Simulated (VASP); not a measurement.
# Sn (Fd-3m) in VASP: notebook

Runs on Sn. Level: PBE. Tasks: single point, relaxation of cell and atoms.

All numbers are computed with VASP 6.6.1; they aren't measurements. Logs are shortened: lines on timing, memory, paths and dates and some standing lists are left out, and cuts for length are marked.

## 1. The cell of the first run

The structure is cubic, space group Fd-3m (No. 227). The conventional cell has a = 6.467 Å, b = 6.467 Å, c = 6.467 Å, α = 90.00°, β = 90.00°, γ = 90.00°. Sn (site symmetry -43m) has 4 Sn at 2.80 Å within 3.7 Å.

## 2. Single point, PBE

Contents of INCAR:

```
PREC = Accurate
ENCUT = 520
EDIFF = 1E-6
ISMEAR = 0
SIGMA = 0.1
LREAL = F
LASPH = T
NELM = 100
ALGO = Normal
ISIF = 2
LWAVE = F
LCHARG = T
GGA = PE
LELF = T
LVHAR = T
NBANDS = 21
```

Contents of KPOINTS:

```
Automatic mesh
0
Gamma
  12 12 12
```

Contents of POSCAR:

```
Sn
1.0
    0.0000000000      3.2333428000      3.2333428000
    3.2333428000      0.0000000000      3.2333428000
    3.2333428000      3.2333428000      0.0000000000
Sn
2
Direct
    0.0000000000      0.0000000000      0.0000000000
    0.2500000000      0.2500000000      0.2500000000
```

Potentials or basis: VASP PAW PBE potentials, release 64 (Sn_d).

The run is started by

```
$ cat potpaw_PBE.64/Sn_d/POTCAR > POTCAR
$ mpirun -np 1 vasp_std > vasp.out
```

OUTCAR:

```text
PREC = Accurate
   ENCUT = 520
   EDIFF = 1E-6
   ISMEAR = 0
   LREAL = F
   LASPH = T
   NELM = 100
   ISIF = 2
   GGA = PE

 ion  position               nearest neighbor table
   1  0.000  0.000  0.000-   2 2.80   2 2.80   2 2.80   2 2.80
   2  0.250  0.250  0.250-   1 2.80   1 2.80   1 2.80   1 2.80

  LATTYP: Found a face centered cubic cell.
 ALAT       =     6.4666856000

  Lattice vectors:

 A1 = (   0.0000000000,   3.2333428000,   3.2333428000)
 A2 = (   3.2333428000,   0.0000000000,   3.2333428000)
 A3 = (   3.2333428000,   3.2333428000,   0.0000000000)

Analysis of symmetry for initial positions (statically):
=====================================================================
 Subroutine PRICEL returns:
 Original cell was already a primitive cell.

 Routine SETGRP: Setting up the symmetry group for a
 face centered cubic supercell.

 Subroutine GETGRP returns: Found 48 space group operations
 (whereof 24 operations were pure point group operations)
 out of a pool of 48 trial point group operations.

The static configuration has the point symmetry T_d .
 The point group associated with its full space group is O_h .

Analysis of symmetry for dynamics (positions and initial velocities):
=====================================================================
 Subroutine PRICEL returns:
 Original cell was already a primitive cell.

 Routine SETGRP: Setting up the symmetry group for a
 face centered cubic supercell.

 Subroutine GETGRP returns: Found 48 space group operations
 (whereof 24 operations were pure point group operations)
 out of a pool of 48 trial point group operations.

The dynamic configuration has the point symmetry T_d .
 The point group associated with its full space group is O_h .

 Subroutine INISYM returns: Found 48 space group operations
 (whereof 24 operations are pure point group operations),
 and found     1 'primitive' translations

----------------------------------------------------------------------------------------

                                     Primitive cell

  volume of cell :      67.6060

  direct lattice vectors                    reciprocal lattice vectors
     0.000000000  3.233342800  3.233342800    -0.154638723  0.154638723  0.154638723
     3.233342800  0.000000000  3.233342800     0.154638723 -0.154638723  0.154638723
     3.233342800  3.233342800  0.000000000     0.154638723  0.154638723 -0.154638723

  length of vectors
     4.572637240  4.572637240  4.572637240     0.267842124  0.267842124  0.267842124

  position of ions in fractional coordinates (direct lattice)
     0.000000000  0.000000000  0.000000000
     0.250000000  0.250000000  0.250000000

  ion indices of the primitive-cell ions
   primitive index   ion index
                 1           1
                 2           2

----------------------------------------------------------------------------------------

 KPOINTS: Automatic mesh

Automatic generation of k-mesh.
 Grid dimensions read from file:
 generate k-points for:   12   12   12

 Generating k-lattice:

  Cartesian coordinates                     Fractional coordinates (reciprocal lattice)
    -0.012886560  0.012886560  0.012886560     0.083333333  0.000000000  0.000000000
     0.012886560 -0.012886560  0.012886560     0.000000000  0.083333333  0.000000000
     0.012886560  0.012886560 -0.012886560     0.000000000  0.000000000  0.083333333

  Length of vectors
     0.022320177  0.022320177  0.022320177

  Shift w.r.t. Gamma in fractional coordinates (k-lattice)
     0.000000000  0.000000000  0.000000000

 Subroutine IBZKPT returns following result:
 ===========================================

 Found     72 irreducible k-points:

 Following reciprocal coordinates:
            Coordinates               Weight
  0.000000  0.000000  0.000000      1.000000
  0.083333  0.000000  0.000000      8.000000
  0.166667  0.000000  0.000000      8.000000
  0.250000  0.000000  0.000000      8.000000
  0.333333  0.000000  0.000000      8.000000
  0.416667  0.000000  0.000000      8.000000
[... 16 lines left out ...]
  0.500000  0.166667  0.000000     24.000000
 -0.416667  0.166667  0.000000     24.000000
 [... further k-points ...]
   k-points           NKPTS =     72   k-points in BZ     NKDIM =     72   number of bands    NBANDS=     21
   number of dos      NEDOS =    301   number of ions     NIONS =      2
   total plane-waves  NPLWV =  46656
   dimension x,y,z NGX =    36 NGY =   36 NGZ =   36
   dimension x,y,z NGXF=    72 NGYF=   72 NGZF=   72
   ions per type =               2
   NGX,Y,Z   is equivalent  to a cutoff of  13.09, 13.09, 13.09 a.u.
   NGXF,Y,Z  is equivalent  to a cutoff of  26.18, 26.18, 26.18 a.u.
 SYSTEM =  unknown system
   PREC   = accura    normal or accurate (medium, high low for compatibility)
   ISTART =      0    job   : 0-new  1-cont  2-samecut
   ICHARG =      2    charge: 1-file 2-atom 10-const
   ISPIN  =      1    spin polarized calculation?
   LNONCOLLINEAR =      F non collinear calculations
   LSORBIT =      F    spin-orbit coupling
   LASPH  =      T    aspherical Exc in radial PAW
   ENCUT  =  520.0 eV  38.22 Ry    6.18 a.u.   8.50  8.50  8.50*2*pi/ulx,y,z
   NELM   =    100;   NELMIN=  2; NELMDL= -5     # of ELM steps
   EDIFF  = 0.1E-05   stopping-criterion for ELM
   LREAL  =      F    real-space projection
   EDIFFG = 0.1E-04   stopping-criterion for IOM
   NSW    =      0    number of steps for IOM
   IBRION =     -1    ionic relax: 0-MD 1-quasi-New 2-CG
   NFREE  =      0    steps in history (QN), initial steepest desc. (CG)
   ISIF   =      2    stress and relaxation
   ISYM   =      2    0-nonsym 1-usesym 2-fastsym
   POTIM  = 0.5000    time-step for ionic-motion
   TEBEG  =    0.0;   TEEND  =   0.0 temperature during run
   PSTRESS=    0.0 pullay stress
   NELECT =      28.0000    total number of electrons
   NUPDOWN=      -1.0000    fix difference up-down
   EMIN   =  10.00;   EMAX   =-10.00  energy-range for DOS
   EFERMI =   0.00;   METHOD = LEGACY
   ISMEAR =     0;   SIGMA  =   0.10  broadening in eV -4-tet -1-fermi 0-gaus
   EFERMI_NEDOS =   21; number of points for ismear=-14 and -15
   IALGO  =     38    algorithm
   IMIX   =      4    mixing-type and parameters
     AMIX     =   0.40;   BMIX     =  1.00
     AMIX_MAG =   1.60;   BMIX_MAG =  1.00
  volume/ion in A,a.u.               =      33.80       228.11
  Fermi-wavevector in a.u.,A,eV,Ry     =   1.220298  2.306028 20.260793  1.489126
  Thomas-Fermi vector in A             =   2.355520
   LORBIT       =      0    0 simple, 1 ext, 2 COOP (PROOUT), +10 PAW based schemes
   GGA     = PE    functional components
   LHFCALC =     F    Hartree Fock is set to
   AEXX    =    0.0000 exact exchange contribution
   IVDW    =     0    specifies the selected vdW correction
   LEPSILON=     F    determine dielectric tensor
   LRPA    =     F    only Hartree local field effects (RPA)
 non-spin polarized calculation
 Gauss-broadening in eV      SIGMA  =   0.10
  energy-cutoff  :      520.00
  volume of cell :       67.61
 maximum number of plane-waves:      1853
 NGX is ok and might be reduce to    36
   NGX = 17   NGY = 17   NGZ = 17

 number of electron      28.0000008 magnetization

 Free energy of the ion-electron system (eV)
  ---------------------------------------------------
  ext. energy  EPLUGINS =         0.00000000
  ---------------------------------------------------
  free energy    TOTEN  =        -7.62711504 eV

  energy without entropy =       -7.62621702  energy(sigma->0) =       -7.62666603

 E-fermi :   5.7776     XC(G=0):  -8.9224

 val. band max:        5.7689452611   @ k =   0.5000   0.0000   0.0000
 cond. band min:       5.8127791877   @ k =   0.4167   0.0000   0.0000
 fundamental gap:      0.0438339266
 Fermi energy:         5.7776155652

 k-point     1 :       0.0000    0.0000    0.0000
  band No.  band energies     occupation
      1     -15.9516      2.00000
      2     -15.9516      2.00000
      3     -15.9516      2.00000
      4     -15.8904      2.00000
      5     -15.8904      2.00000
      6     -15.5727      2.00000
[... 13 lines left out ...]
     20      13.7414      0.00000
     21      13.7414      0.00000

 k-point     2 :       0.0833    0.0000    0.0000
  band No.  band energies     occupation
      1     -15.9573      2.00000
      2     -15.9573      2.00000
      3     -15.9498      2.00000
      4     -15.8826      2.00000
      5     -15.8826      2.00000
      6     -15.5862      2.00000
[... 13 lines left out ...]
     20      13.1263      0.00000
     21      13.1263      0.00000

 k-point     3 :       0.1667    0.0000    0.0000
  band No.  band energies     occupation
      1     -15.9682      2.00000
      2     -15.9682      2.00000
      3     -15.9450      2.00000
      4     -15.8661      2.00000
      5     -15.8661      2.00000
      6     -15.6031      2.00000
[... 13 lines left out ...]
     20      12.6729      0.00000
     21      12.6729      0.00000

 k-point     4 :       0.2500    0.0000    0.0000
  band No.  band energies     occupation
      1     -15.9779      2.00000
      2     -15.9779      2.00000
      3     -15.9383      2.00000
      4     -15.8496      2.00000
      5     -15.8496      2.00000
      6     -15.6173      2.00000
[... 13 lines left out ...]
     20      12.6441      0.00000
     21      12.6441      0.00000

 k-point     5 :       0.3333    0.0000    0.0000
  band No.  band energies     occupation
      1     -15.9843      2.00000
      2     -15.9843      2.00000
      3     -15.9314      2.00000
      4     -15.8372      2.00000
      5     -15.8372      2.00000
      6     -15.6270      2.00000
[... 13 lines left out ...]
     20      13.1027      0.00000
     21      13.1027      0.00000
[... 382 lines left out ...]
     20      13.4729      0.00000
     21      14.1154      0.00000

 k-point    22 :       0.4167    0.1667    0.0000
  band No.  band energies     occupation
      1     -16.0060      2.00000
      2     -15.9890      2.00000
      3     -15.9138      2.00000
      4     -15.8226      2.00000
      5     -15.7933      2.00000
      6     -15.6939      2.00000
[... 13 lines left out ...]
     20      14.0980      0.00000
     21      14.6903      0.00000

 k-point    23 :       0.5000    0.1667    0.0000
  band No.  band energies     occupation
      1     -16.0122      2.00000
      2     -15.9941      2.00000
      3     -15.8979      2.00000
      4     -15.8095      2.00000
      5     -15.7977      2.00000
      6     -15.6848      2.00000
[... 13 lines left out ...]
     20      14.5116      0.00000
     21      14.6924      0.00000

 k-point    24 :      -0.4167    0.1667    0.0000
  band No.  band energies     occupation
      1     -16.0129      2.00000
      2     -15.9971      2.00000
      3     -15.8901      2.00000
      4     -15.8105      2.00000
      5     -15.8004      2.00000
      6     -15.6651      2.00000
[... 13 lines left out ...]
     20      13.6247      0.00000
     21      13.8311      0.00000

 [... further k-points ...]

------------------------ aborting loop because EDIFF is reached ----------------------------------------

  FORCE on cell =-STRESS in cart. coord.  units (eV):
  Direction    XX          YY          ZZ          XY          YZ          ZX
  --------------------------------------------------------------------------------------
  -------------------------------------------------------------------------------------
  Total        1.5759914      1.5759914      1.5759914      0.0000000      0.0000000     -0.0000000
  in kB       37.3490164     37.3490164     37.3490164      0.0000000      0.0000000     -0.0000000
  external PRESSURE =      37.3490164 kB  Pullay stress =       0.0000000 kB

 VOLUME and BASIS-vectors are now :
 -----------------------------------------------------------------------------
  energy-cutoff  :      520.00
  volume of cell :       67.61
      direct lattice vectors                 reciprocal lattice vectors
     0.000000000  3.233342800  3.233342800    -0.154638723  0.154638723  0.154638723
     3.233342800  0.000000000  3.233342800     0.154638723 -0.154638723  0.154638723
     3.233342800  3.233342800  0.000000000     0.154638723  0.154638723 -0.154638723

 POSITION                                       TOTAL-FORCE (eV/Angst)
 -----------------------------------------------------------------------------------
      0.00000      0.00000      0.00000        -0.000000     -0.000000      0.000000
      1.61667      1.61667      1.61667         0.000000      0.000000     -0.000000
 -----------------------------------------------------------------------------------
    total drift:                                0.000000      0.000000      0.000000

  FREE ENERGIE OF THE ION-ELECTRON SYSTEM (eV)
  ---------------------------------------------------
  free  energy   TOTEN  =        -7.6271150381 eV

  energy  without entropy=       -7.6262170176  energy(sigma->0) =       -7.62666603
```

Wall time 73 s (1 thread of Intel Xeon Platinum 8375C at 2.90GHz (Ice Lake), shared host); peak memory 0.24 GiB.

Results:

```yaml
Free_energy: -7.6271 eV
Pressure: 3.7 GPa
Band_gap_on_the_k_mesh: zero (band 14 reaches 5.84 eV, above the bottom of band 15 at 5.77 eV)
```

Levels at points of the mesh, in eV from the Fermi level:
```tsv
k point	band 12	band 13	band 14	band 15	band 16	band 17
(0.00, 0.00, 0.00)	-0.59	0.06	0.06	0.06	2.14	2.14
(0.50, 0.00, 0.00)	-6.36	-1.16	-1.16	-0.01	3.22	3.22
(0.50, 0.50, 0.00)	-7.57	-2.52	-2.52	0.79	0.79	7.77
```

Caveat: spin-orbit coupling is left out, which moves the levels of the heavy elements.

## 3. Single point, PBE (volume scaled by 0.94)

Contents of INCAR:

```
PREC = Accurate
ENCUT = 520
EDIFF = 1E-6
ISMEAR = 0
SIGMA = 0.1
LREAL = False
LASPH = True
NELM = 100
ALGO = Normal
ISIF = 2
LWAVE = False
LCHARG = False
GGA = PE
NBANDS = 21
```

KPOINTS is that of step 2.

Contents of POSCAR:

```
Sn
1.0
    0.0000000000      3.2594011079      3.2594011079
    3.2594011079      0.0000000000      3.2594011079
    3.2594011079      3.2594011079      0.0000000000
Sn
2
Direct
    0.0000000000      0.0000000000      0.0000000000
    0.2500000000      0.2500000000      0.2500000000
```

Potentials or basis: VASP PAW PBE potentials, release 64 (Sn_d).

The run is started by

```
$ cat potpaw_PBE.64/Sn_d/POTCAR > POTCAR
$ mpirun -np 1 vasp_std > vasp.out
```

Run time: 83 s. Hardware: 1 thread of Intel Xeon Platinum 8375C at 2.90GHz (Ice Lake), shared host; peak memory 0.24 GiB.

The run converged. Its results:

| Quantity | Value |
| --- | --- |
| Free energy | -7.6596 eV |
| Pressure | 2.5 GPa |
| Band gap on the k mesh | zero (band 14 reaches 5.59 eV, above the bottom of band 15 at 5.47 eV) |

Levels at points of the mesh, in eV from the Fermi level:
| k point | band 11 | band 12 | band 13 | band 14 | band 15 | band 16 | band 17 | band 18 |
| --- | --- | --- | --- | --- | --- | --- | --- | --- |
| (0.00, 0.00, 0.00) | -10.52 | -0.74 | 0.08 | 0.08 | 0.08 | 2.15 | 2.15 | 2.15 |
| (0.50, 0.00, 0.00) | -8.93 | -6.25 | -1.10 | -1.10 | -0.04 | 3.22 | 3.22 | 5.65 |
| (0.50, 0.50, 0.00) | -7.47 | -7.47 | -2.42 | -2.42 | 0.83 | 0.83 | 7.63 | 7.63 |

Caveat: the cell differs from its parent crystal (volume scaled by 0.94); spin-orbit coupling is left out, which moves the levels of the heavy elements.

## 4. Single point, PBE

This run uses another cell than the first one, of 36.84 Å³/atom, 1.090 times its volume.

Contents of INCAR:

```
SYSTEM = Sn
  PREC = Accurate
  ENCUT = 520
  EDIFF = 1E-7
  ISMEAR = 0
  SIGMA = 0.1
  LREAL = .FALSE.
  LASPH = .TRUE.
  NELM = 100
  ALGO = Fast
  ISIF = 2
  LWAVE = .FALSE.
  LCHARG = .TRUE.
  GGA = PE
  LELF = .TRUE.
  LVHAR = .TRUE.
  NBANDS = 21
```

Contents of KPOINTS:

```
Automatic mesh
0
G
  12 12 12
  0 0 0
```

Contents of POSCAR:

```
Sn
1.0
    0.0000000000      3.3273247537      3.3273247537
    3.3273247537      0.0000000000      3.3273247537
    3.3273247537      3.3273247537      0.0000000000
Sn
2
Direct
    0.0000000000      0.0000000000      0.0000000000
    0.2500000000      0.2500000000      0.2500000000
```

The run is started by

```
$ cat potpaw_PBE.64/Sn_d/POTCAR > POTCAR
$ mpirun -np 1 vasp_std > vasp.out
```

It took 1.7 min on 1 thread of Intel Xeon Platinum 8375C at 2.90GHz (Ice Lake), shared host; peak memory 0.25 GiB.

It converged, with:

```
Free energy            : -7.6932 eV
Pressure               : 0.0 GPa
Band gap on the k mesh : zero (band 14 reaches 4.96 eV, above the bottom of band 15 at 4.73 eV)
```

Levels at points of the mesh, in eV from the Fermi level:
```tsv
k point	band 11	band 12	band 13	band 14	band 15	band 16	band 17	band 18
(0.00, 0.00, 0.00)	-10.10	-1.13	0.11	0.11	0.11	2.17	2.17	2.17
(0.50, 0.00, 0.00)	-8.62	-6.01	-0.98	-0.98	-0.12	3.22	3.22	5.71
(0.50, 0.50, 0.00)	-7.25	-7.25	-2.20	-2.20	0.92	0.92	7.28	7.28
```

Caveat: spin-orbit coupling is left out, which moves the levels of the heavy elements.

(Part 1 of 2 ends here.)
